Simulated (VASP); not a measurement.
# WF (R3m) in VASP: a series of runs

Runs on WF. Level: PBE. Tasks: relaxation of cell and atoms, single point.

Everything below comes from runs of VASP 6.6.1. Logs are shortened: lines on timing, memory, paths and dates and some standing lists are left out, and cuts for length are marked.

### 1 The cell of the first run

It takes space group R3m (No. 160, trigonal). The conventional cell has a = 3.215 Å, b = 3.215 Å, c = 7.935 Å, α = 90.00°, β = 90.00°, γ = 120.00°. W (site symmetry 3m) has 4 F at 1.97 Å within 2.6 Å. Within 2.6 Å of F (site symmetry 3m) lie 4 W at 1.97 Å.

### 2 Relaxation of cell and atoms, PBE

INCAR

```
PREC = Accurate ; ENCUT = 600
EDIFF = 1E-6 ; ISMEAR = 0
SIGMA = 0.1 ; LREAL = False
LASPH = True ; NELM = 60
ALGO = Normal ; ISIF = 3
LWAVE = False ; LCHARG = False
GGA = PE ; IBRION = 2
NSW = 90 ; EDIFFG = -0.04
```

KPOINTS

```
Automatic mesh
0
Gamma
  6 6 6
```

POSCAR

```
WF
1.0
    1.6075997700      0.9281481600      2.6450061300
   -1.6075997700      0.9281481600      2.6450061300
    0.0000000000     -1.8562963200      2.6450061300
W F
1 1
Direct
    0.2487566200      0.2487566200      0.2487566200
    0.0000000000      0.0000000000      0.0000000000
```

Potentials or basis: VASP PAW PBE potentials, release 64 (W_sv, F).

Started as:

```console
cat potpaw_PBE.64/W_sv/POTCAR potpaw_PBE.64/F/POTCAR > POTCAR
mpirun -np 1 vasp_std > vasp.out
```

OUTCAR:

```text
PREC = Accurate
   ENCUT = 600
   EDIFF = 1E-6
   ISMEAR = 0
   LREAL = False
   LASPH = True
   NELM = 60
   ISIF = 3
   GGA = PE
   IBRION = 2
   NSW = 90
   EDIFFG = -0.04

 ion  position               nearest neighbor table
   1  0.249  0.249  0.249-   2 1.97   2 1.97   2 1.97   2 1.97
   2  0.000  0.000  0.000-   1 1.97   1 1.97   1 1.97   1 1.97

  LATTYP: Found a trigonal (rhomboedric) cell.
 ALAT       =     3.2313918758
 COS(alpha) =     0.5049983929

  Lattice vectors:

 A1 = (   1.6075997700,   0.9281481600,   2.6450061300)
 A2 = (  -1.6075997700,   0.9281481600,   2.6450061300)
 A3 = (   0.0000000000,  -1.8562963200,   2.6450061300)

Analysis of symmetry for initial positions (statically):
=====================================================================
 Subroutine PRICEL returns:
 Original cell was already a primitive cell.

 Routine SETGRP: Setting up the symmetry group for a
 trigonal (rhombohedral) supercell.

 Subroutine GETGRP returns: Found  6 space group operations
 (whereof  6 operations were pure point group operations)
 out of a pool of 12 trial point group operations.

The static configuration has the point symmetry C_3v.

Analysis of symmetry for dynamics (positions and initial velocities):
=====================================================================
 Subroutine PRICEL returns:
 Original cell was already a primitive cell.

 Routine SETGRP: Setting up the symmetry group for a
 trigonal (rhombohedral) supercell.

 Subroutine GETGRP returns: Found  6 space group operations
 (whereof  6 operations were pure point group operations)
 out of a pool of 12 trial point group operations.

The dynamic configuration has the point symmetry C_3v.

 Subroutine INISYM returns: Found  6 space group operations
 (whereof  6 operations are pure point group operations),
 and found     1 'primitive' translations

----------------------------------------------------------------------------------------

                                     Primitive cell

  volume of cell :      23.6795

  direct lattice vectors                    reciprocal lattice vectors
     1.607599770  0.928148160  2.645006130     0.311022687  0.179569032  0.126023652
    -1.607599770  0.928148160  2.645006130    -0.311022687  0.179569032  0.126023652
     0.000000000 -1.856296320  2.645006130     0.000000000 -0.359138064  0.126023652

  length of vectors
     3.231391876  3.231391876  3.231391876     0.380607554  0.380607554  0.380607554

  position of ions in fractional coordinates (direct lattice)
     0.248756620  0.248756620  0.248756620
     0.000000000  0.000000000  0.000000000

  ion indices of the primitive-cell ions
   primitive index   ion index
                 1           1
                 2           2

----------------------------------------------------------------------------------------

 KPOINTS: Automatic mesh

Automatic generation of k-mesh.
 Grid dimensions read from file:
 generate k-points for:    6    6    6

 Generating k-lattice:

  Cartesian coordinates                     Fractional coordinates (reciprocal lattice)
     0.051837114  0.029928172  0.021003942     0.166666667  0.000000000 -0.000000000
    -0.051837114  0.029928172  0.021003942     0.000000000  0.166666667 -0.000000000
     0.000000000 -0.059856344  0.021003942    -0.000000000 -0.000000000  0.166666667

  Length of vectors
     0.063434592  0.063434592  0.063434592

  Shift w.r.t. Gamma in fractional coordinates (k-lattice)
     0.000000000  0.000000000  0.000000000

 Subroutine IBZKPT returns following result:
 ===========================================

 Found     32 irreducible k-points:

 Following reciprocal coordinates:
            Coordinates               Weight
  0.000000  0.000000  0.000000      1.000000
  0.166667  0.000000  0.000000      6.000000
  0.333333  0.000000  0.000000      6.000000
  0.500000  0.000000  0.000000      3.000000
  0.166667  0.166667  0.000000      6.000000
  0.333333  0.166667  0.000000     12.000000
[... 16 lines left out ...]
  0.500000  0.500000  0.166667      6.000000
 -0.333333  0.500000  0.166667     12.000000
 [... further k-points ...]
   k-points           NKPTS =     32   k-points in BZ     NKDIM =     32   number of bands    NBANDS=     14
   number of dos      NEDOS =    301   number of ions     NIONS =      2
   total plane-waves  NPLWV =  21952
   dimension x,y,z NGX =    28 NGY =   28 NGZ =   28
   dimension x,y,z NGXF=    56 NGYF=   56 NGZF=   56
   ions per type =               1   1
   NGX,Y,Z   is equivalent  to a cutoff of  14.41, 14.41, 14.41 a.u.
   NGXF,Y,Z  is equivalent  to a cutoff of  28.81, 28.81, 28.81 a.u.
 SYSTEM =  unknown system
   PREC   = accura    normal or accurate (medium, high low for compatibility)
   ISTART =      0    job   : 0-new  1-cont  2-samecut
   ICHARG =      2    charge: 1-file 2-atom 10-const
   ISPIN  =      1    spin polarized calculation?
   LNONCOLLINEAR =      F non collinear calculations
   LSORBIT =      F    spin-orbit coupling
   LASPH  =      T    aspherical Exc in radial PAW
   ENCUT  =  600.0 eV  44.10 Ry    6.64 a.u.   6.45  6.45  6.45*2*pi/ulx,y,z
   NELM   =     60;   NELMIN=  2; NELMDL= -5     # of ELM steps
   EDIFF  = 0.1E-05   stopping-criterion for ELM
   LREAL  =      F    real-space projection
   EDIFFG = -.4E-01   stopping-criterion for IOM
   NSW    =     90    number of steps for IOM
   IBRION =      2    ionic relax: 0-MD 1-quasi-New 2-CG
   NFREE  =      1    steps in history (QN), initial steepest desc. (CG)
   ISIF   =      3    stress and relaxation
   ISYM   =      2    0-nonsym 1-usesym 2-fastsym
   POTIM  = 0.5000    time-step for ionic-motion
   TEBEG  =    0.0;   TEEND  =   0.0 temperature during run
   PSTRESS=    0.0 pullay stress
   NELECT =      21.0000    total number of electrons
   NUPDOWN=      -1.0000    fix difference up-down
   EMIN   =  10.00;   EMAX   =-10.00  energy-range for DOS
   EFERMI =   0.00;   METHOD = LEGACY
   ISMEAR =     0;   SIGMA  =   0.10  broadening in eV -4-tet -1-fermi 0-gaus
   EFERMI_NEDOS =   21; number of points for ismear=-14 and -15
   IALGO  =     38    algorithm
   IMIX   =      4    mixing-type and parameters
     AMIX     =   0.40;   BMIX     =  1.00
     AMIX_MAG =   1.60;   BMIX_MAG =  1.00
  volume/ion in A,a.u.               =      11.84        79.90
  Fermi-wavevector in a.u.,A,eV,Ry     =   1.572860  2.972275 33.659319  2.473890
  Thomas-Fermi vector in A             =   2.674231
   LORBIT       =      0    0 simple, 1 ext, 2 COOP (PROOUT), +10 PAW based schemes
   GGA     = PE    functional components
   LHFCALC =     F    Hartree Fock is set to
   AEXX    =    0.0000 exact exchange contribution
   IVDW    =     0    specifies the selected vdW correction
   LEPSILON=     F    determine dielectric tensor
   LRPA    =     F    only Hartree local field effects (RPA)
 conjugate gradient relaxation of ions
 non-spin polarized calculation
 Gauss-broadening in eV      SIGMA  =   0.10
  energy-cutoff  :      600.00
  volume of cell :       23.68
 maximum number of plane-waves:       800
 NGX is ok and might be reduce to    28

--------------------------------------- Ionic step        1  -------------------------------------------

 number of electron      21.0000005 magnetization

 Free energy of the ion-electron system (eV)
  ---------------------------------------------------
  ext. energy  EPLUGINS =         0.00000000
  ---------------------------------------------------
  free energy    TOTEN  =       -12.29986090 eV

  energy without entropy =      -12.28977693  energy(sigma->0) =      -12.29481892

 E-fermi :  10.5079     XC(G=0): -12.8857

 val. band max:       10.4235819012   @ k =   0.1667   0.1667   0.0000
 cond. band min:      10.5198850841   @ k =  -0.1667   0.5000   0.1667
 fundamental gap:      0.0963031829
 Fermi energy:        10.5078622081

 k-point     1 :       0.0000    0.0000    0.0000
  band No.  band energies     occupation
      1     -64.7251      2.00000
      2     -28.8871      2.00000
      3     -28.8612      2.00000
      4     -28.8612      2.00000
      5     -19.5862      2.00000
      6      -1.8050      2.00000
      7      -1.7629      2.00000
      8      -1.7629      2.00000
      9       5.7092      2.00000
     10      10.0483      2.00000
     11      10.0483      2.00000
     12      12.7897      0.00000
[... 911 lines left out ...]
  FREE ENERGIE OF THE ION-ELECTRON SYSTEM (eV)
  ---------------------------------------------------
  free  energy   TOTEN  =       -12.9329879513 eV

  energy  without entropy=      -12.9195024955  energy(sigma->0) =      -12.92624522

[... ionic steps 4 to 31 ...]

--------------------------------------- Ionic step       32  -------------------------------------------

 number of electron      20.9999998 magnetization

------------------------ aborting loop because EDIFF is reached ----------------------------------------

  FORCE on cell =-STRESS in cart. coord.  units (eV):
  Direction    XX          YY          ZZ          XY          YZ          ZX
  --------------------------------------------------------------------------------------
  -------------------------------------------------------------------------------------
  Total       -0.0566158     -0.0566158     -0.4154666      0.0000000      0.0000000      0.0000000
  in kB       -3.4983346     -3.4983346    -25.6719972      0.0000000      0.0000000      0.0000000
  external PRESSURE =     -10.8895555 kB  Pullay stress =       0.0000000 kB
[... 57 lines left out ...]
  energy  without entropy=      -14.9989540905  energy(sigma->0) =      -15.00564332

--------------------------------------- Ionic step       34  -------------------------------------------

 number of electron      21.0000000 magnetization

 Free energy of the ion-electron system (eV)
  ---------------------------------------------------
  ext. energy  EPLUGINS =         0.00000000
  ---------------------------------------------------
  free energy    TOTEN  =       -15.01242535 eV

  energy without entropy =      -14.99901406  energy(sigma->0) =      -15.00571971

 E-fermi :   8.5076     XC(G=0): -12.2375

 val. band max:        8.4724503831   @ k =  -0.3333   0.3333   0.3333
 cond. band min:       8.5260874964   @ k =   0.5000   0.1667   0.1667
 fundamental gap:      0.0536371132
 Fermi energy:         8.5076309230

 k-point     1 :       0.0000    0.0000    0.0000
  band No.  band energies     occupation
      1     -66.1606      2.00000
      2     -30.8522      2.00000
      3     -29.5381      2.00000
      4     -29.5381      2.00000
      5     -17.7646      2.00000
      6      -0.1450      2.00000
      7       1.8249      2.00000
      8       2.5044      2.00000
      9       2.5044      2.00000
     10       7.7425      2.00000
     11       7.7425      2.00000
     12       8.8172      0.00001
[... 422 lines left out ...]
  FREE ENERGIE OF THE ION-ELECTRON SYSTEM (eV)
  ---------------------------------------------------
  free  energy   TOTEN  =       -15.0124253497 eV

  energy  without entropy=      -14.9990140604  energy(sigma->0) =      -15.00571971

 reached required accuracy - stopping structural energy minimisation
```

Run time: 4.5 min. Hardware: 1 thread of Intel Xeon (Emerald Rapids), shared host; peak memory 0.18 GiB.

Results:

```yaml
Free_energy: -15.0124 eV
Relaxed_volume: 12.90 Å³/atom
Relaxed_cell: a = 4.306 Å, b = 4.306 Å, c = 4.306 Å, α = 36.91°, β = 36.91°, γ = 36.91°
Space_group_after_relaxing_to_0.1_Å: R3m (No. 160)
Pressure_after_relaxing: 0.2 GPa
Largest_force_after_relaxing: 0.016 eV/Å
Band_gap_on_the_k_mesh: zero (an odd number of electrons rules out a gap without spin polarisation)
```

Forces in eV/Å, atoms in the order of the input:
```
W    0.000  0.000  0.016
F    0.000  0.000 -0.016
```

Stress tensor (GPa, compression positive):
```
 0.38  0.00  0.00
 0.00  0.38  0.00
 0.00  0.00 -0.19
```

Final structure:
```cif
data_structure
_symmetry_space_group_name_H-M 'P 1'
_symmetry_Int_Tables_number 1
_cell_length_a 4.3062
_cell_length_b 4.3062
_cell_length_c 4.3062
_cell_angle_alpha 36.911
_cell_angle_beta 36.911
_cell_angle_gamma 36.911
_cell_volume 25.80
loop_
_atom_site_label
_atom_site_type_symbol
_atom_site_fract_x
_atom_site_fract_y
_atom_site_fract_z
_atom_site_occupancy
W1 W 0.20621 0.20621 0.20621 1
F1 F 0.04255 0.04255 0.04255 1
```

Levels at points of the mesh, in eV from the Fermi level:
| k point | band 6 | band 7 | band 8 | band 9 | band 10 | band 11 | band 12 | band 13 | band 14 |
| --- | --- | --- | --- | --- | --- | --- | --- | --- | --- |
| (0.00, 0.00, 0.00) | -8.65 | -6.68 | -6.00 | -6.00 | -0.77 | -0.77 | 0.31 | 2.97 | 2.97 |
| (0.50, 0.00, 0.00) | -8.61 | -8.29 | -6.60 | -5.14 | -2.38 | 2.13 | 2.33 | 3.94 | 5.50 |
| (0.50, 0.50, 0.00) | -8.99 | -8.73 | -6.30 | -5.12 | -1.39 | 1.26 | 2.54 | 4.27 | 5.50 |
| (0.50, 0.50, 0.50) | -10.16 | -6.45 | -5.86 | -5.86 | -0.78 | -0.78 | 2.57 | 2.57 | 2.58 |

Caveat: the k points lie up to 0.45 Å⁻¹ apart in the final cell, too coarse for converged energies and pressures of a metal; a cell axis changed by over 15 % at a fixed basis, so the end point is rough; spin-orbit coupling is left out, which moves the levels of the heavy elements; an odd number of electrons without spin polarisation forces a metal; a magnetic or distorted state may lie lower.

### 3 Single point, PBE

INCAR

```
PREC     = Accurate       # precision mode
ENCUT    = 520            # plane-wave cutoff, eV
EDIFF    = 1E-6           # SCF threshold, eV
ISMEAR   = 0              # smearing method
SIGMA    = 0.1            # smearing width, eV
LREAL    = F              # projectors in reciprocal space
LASPH    = T              # aspherical terms in the spheres
NELM     = 60             # most SCF steps
ALGO     = Normal         # electronic algorithm
ISIF     = 2              # what is computed and relaxed
LWAVE    = F              # write WAVECAR
LCHARG   = F              # write CHGCAR
GGA      = PE             # functional
NBANDS   = 18             # bands
```

KPOINTS

```
regular mesh
0
Gamma
  6 6 6
```

POSCAR is that of step 2.

Potentials or basis: VASP PAW PBE potentials, release 64 (W_sv, F).

Started as:

```console
cat potpaw_PBE.64/W_sv/POTCAR potpaw_PBE.64/F/POTCAR > POTCAR
mpirun -np 1 vasp_std > vasp.out
```

Wall time 7.6 s (1 thread of Intel Xeon 8481C, shared host); peak memory 0.15 GiB.

It converged, with:

| Item | Value |
| --- | --- |
| Free energy | -12.2958 eV |
| Pressure | 49.0 GPa |
| Largest force | 0.085 eV/Å |
| Band gap on the k mesh | zero (an odd number of electrons rules out a gap without spin polarisation) |

Forces in eV/Å, atoms in the order of the input:
```
W    0.000  0.000 -0.085
F    0.000  0.000  0.085
```

Stress tensor (GPa, compression positive):
```
48.70  0.00  0.00
 0.00 48.70  0.00
 0.00  0.00 49.62
```

Levels at points of the mesh, in eV from the Fermi level:
| k point | band 8 | band 9 | band 10 | band 11 | band 12 | band 13 | band 14 | band 15 |
| --- | --- | --- | --- | --- | --- | --- | --- | --- |
| (0.00, 0.00, 0.00) | -12.27 | -4.80 | -0.46 | -0.46 | 2.28 | 2.29 | 2.29 | 13.37 |
| (0.50, 0.00, 0.00) | -11.81 | -2.21 | -0.50 | -0.35 | 2.05 | 2.13 | 2.17 | 6.36 |
| (0.50, 0.50, 0.00) | -11.04 | -3.29 | -2.08 | 1.27 | 2.12 | 2.13 | 7.00 | 7.96 |
| (0.50, 0.50, 0.50) | -11.78 | -2.26 | -0.44 | -0.44 | 2.04 | 2.04 | 2.15 | 6.22 |

Caveat: the k points lie up to 0.40 Å⁻¹ apart, too coarse for converged energies and pressures of a metal; spin-orbit coupling is left out, which moves the levels of the heavy elements; an odd number of electrons without spin polarisation forces a metal; a magnetic or distorted state may lie lower.

The gap in the log of VASP goes by the Fermi energy; the results here count the filled bands.